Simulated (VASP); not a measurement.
Here is a VASP 6.6.1 calculation.

The input INCAR:

```
SYSTEM = Hg
PREC = Accurate
ENCUT = 520
EDIFF = 1E-7
ISMEAR = 0
SIGMA = 0.1
LREAL = .FALSE.
LASPH = .TRUE.
NELM = 60
ALGO = Fast
ISIF = 2
LWAVE = .FALSE.
LCHARG = .TRUE.
GGA = PE
LELF = .TRUE.
LVHAR = .TRUE.
NBANDS = 12
```

File KPOINTS:

```
regular mesh
0
G
  16 16 16
  0 0 0
```

Contents of POSCAR:

```
Hg
1.0
   -2.1344971504      2.1344971504      1.6964834780
    2.1344971504     -2.1344971504      1.6964834780
    2.1344971504      2.1344971504     -1.6964834780
Hg
1
Direct
    0.0000000000      0.0000000000      0.0000000000
```

Potentials or basis: VASP PAW PBE potentials, release 64 (Hg).

Launch:

```bash
$ cat potpaw_PBE.64/Hg/POTCAR > POTCAR
$ mpirun -np 1 vasp_std > vasp.out
```

Question: Estimate the band gap on the k mesh.

Answer: Zero (bands 6 and 7 overlap by 1.36 eV).

Question: Predict the pressure.

Answer: -0.1 GPa.

Stress tensor (GPa, compression positive):
```
-0.45  0.00  0.00
 0.00 -0.45  0.00
 0.00  0.00  0.60
```

Caveat: the cell differs from its parent crystal (strained); spin-orbit coupling is left out, which moves the levels of the heavy elements.

Time and hardware: the PBE single point behind this needed 2.1 min of wall time on one MPI rank of Intel Xeon Platinum 8259CL (Skylake/Cascade Lake). The host was shared, so the time is rough.
